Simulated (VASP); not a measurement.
ZrO2: single point with r2SCAN

Crystal: ZrO2.

```
Zr O
1.0
     3.52901    0.00000    0.00000
     0.00000    3.52901    0.00000
     0.00000    0.00000    5.12262
Zr O
2 4
Direct
  0.00000 0.00000 0.00000
  0.50000 0.50000 0.50000
  0.00000 0.50000 0.29106
  0.00000 0.50000 0.79106
  0.50000 0.00000 0.70894
  0.50000 0.00000 0.20894
```

This cell differs from its parent crystal: strain -2.0%.

```
Program             : VASP 6.6.1
Task                : single point
Functional          : r2SCAN
Potentials or basis : VASP PAW PBE potentials, release 64 (Zr_sv, O)
Cutoff              : 660 eV
k mesh              : 8 × 8 × 6
Occupations         : gaussian, width 0.01 eV
Spin                : no spin polarisation
```

- Pressure: 13.9 GPa
- Largest force: 0.023 eV/Å
- Band gap on the k mesh: 4.65 eV (least direct gap 4.80 eV)

Forces on the atoms (eV/Å):
```
Zr   0.000  0.000  0.000
Zr   0.000  0.000  0.000
O    0.000  0.000 -0.023
O    0.000  0.000 -0.023
O    0.000  0.000  0.023
O    0.000  0.000  0.023
```

Stress tensor (GPa, compression positive):
```
15.59  0.00  0.00
 0.00 15.59  0.00
 0.00  0.00 10.64
```

Levels at points of the mesh, in eV from the valence-band top:
```
           k point  band 20  band 21  band 22  band 23  band 24  band 25  band 26  band 27  band 28  band 29
(0.00, 0.00, 0.00)    -1.32    -0.55    -0.29    -0.16    -0.16     4.65     5.09     5.50     5.99     7.35
(0.50, 0.00, 0.00)    -2.26    -1.63    -1.63    -0.25    -0.25     5.07     5.07     6.04     6.04     7.65
(0.50, 0.50, 0.00)    -1.17    -1.14    -1.14    -0.18    -0.18     5.71     5.71     5.95     5.95     7.28
(0.00, 0.00, 0.50)    -2.94    -0.47    -0.47    -0.07    -0.07     5.25     5.25     5.71     5.71     9.34
(0.50, 0.00, 0.50)    -2.08    -1.39    -1.39    -1.06    -1.06     5.19     5.19     5.38     5.38     7.45
(0.50, 0.50, 0.50)    -2.03    -1.35    -1.35     0.00     0.00     5.92     5.92     6.07     6.07     7.53
```

Wall time 11 min on 1 thread of Oxide Virtual Turin-like Processor, with other jobs on the host, peak memory 0.27 GiB.

Caveat: the cell differs from its parent crystal (strain -2.0%); the cell stands under pressure; the PAW data sets were made with another functional, which shifts forces and pressure a little. A k mesh can miss the band edges.
